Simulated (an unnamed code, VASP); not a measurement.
**One calculation of Rb, two programs**

```
Rb
1.0
     0.00000    0.00000    8.30321
     7.63782    4.40969    0.00000
    -7.63782    4.40969    0.00000
Rb
6
Direct
  0.25000 0.33333 0.33333
  0.25000 0.66667 0.00000
  0.25000 0.00000 0.66667
  0.75000 0.33333 0.00000
  0.75000 0.66667 0.66667
  0.75000 0.00000 0.33333
```

Alike in both runs: task relaxation of cell and atoms; functional PBE; k mesh 4 × 6 × 6; occupations gaussian, width 0.1 eV; no spin polarisation.

```csv
,VASP,unnamed code
version,VASP 6.6.1,unnamed code
potentials or method,"VASP PAW PBE potentials, release 64 (Rb_sv)","scalar-relativistic, plane waves, PAW"
plane-wave cutoff (eV),500,420
valence electrons in the cell,54,54
```

The unnamed code gave:

- gap on the k mesh at the Fermi level, each at its own relaxed structure (eV): none
- relaxed volume (Å³/atom): 93.22
- relaxed length of the cell vector where the two differ most in proportion (Å): 8.819

Question: What did VASP give for the same quantities?

Answer: gap on the k mesh at the Fermi level, each at its own relaxed structure (eV): none; relaxed volume (Å³/atom): 91.50; relaxed length of the cell vector where the two differ most in proportion (Å): 8.758.

A gap of «none» marks a metal or a gap that the smearing closes.

Run times:

|  | VASP | unnamed code |
| --- | --- | --- |
| wall time | not given | 45 s |
| run on | 1 core | 1 thread |
| processor | virtual AMD Turin | Arm Neoverse V1 |
| launch command | `mpirun -np 1 vasp_std > vasp.out` | `dft run input.yaml --threads 1 --pin off --max-ram 2560MiB --backend cpu --events-out ev --progress --plain --runs-dir out` |

Each run was timed once on a shared host, so it is rough. The unnamed code's time covers its whole relaxation, of 2 steps. The unnamed code was a development build.
